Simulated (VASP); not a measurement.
A run of VASP 6.6.1:

INCAR

```
PREC = Accurate ; ENCUT = 500
EDIFF = 1E-7 ; ISMEAR = 0
SIGMA = 0.1 ; LREAL = False
LASPH = True ; NELM = 120
ALGO = Normal ; ISIF = 3
LWAVE = False ; LCHARG = False
GGA = PE ; IBRION = 2
NSW = 90 ; EDIFFG = -0.04
GGA_COMPAT = False ; NELMIN = 4
```

Contents of KPOINTS:

```
regular mesh
0
Gamma
  4 4 4
```

The input POSCAR:

```
AsS5
1.0
    0.0000000000      4.0587123800      4.0587123800
    4.0587123800      0.0000000000      4.0587123800
    4.0587123800      4.0587123800      0.0000000000
As S
1 5
Direct
    0.0000000000      0.0000000000      0.0000000000
    0.3760471500      0.8718585400      0.3760471500
    0.3760471500      0.3760471500      0.3760471500
    0.7500000000      0.7500000000      0.7500000000
    0.8718585400      0.3760471500      0.3760471500
    0.3760471500      0.3760471500      0.8718585400
```

Potentials or basis: VASP PAW PBE potentials, release 64 (As, S).

Command:

```console
$ cat potpaw_PBE.64/As/POTCAR potpaw_PBE.64/S/POTCAR > POTCAR
$ mpirun -np 1 vasp_std > vasp.out
```

Hardware: 1 thread of Intel Xeon 6975P-C, on a shared host.

Q: How long does it take, and how much memory?

A: It took 4.5 min on 1 thread of Intel Xeon 6975P-C (shared host), peak memory 0.28 GiB. Counts: scf iterations 138, k points 8, ion steps 13.
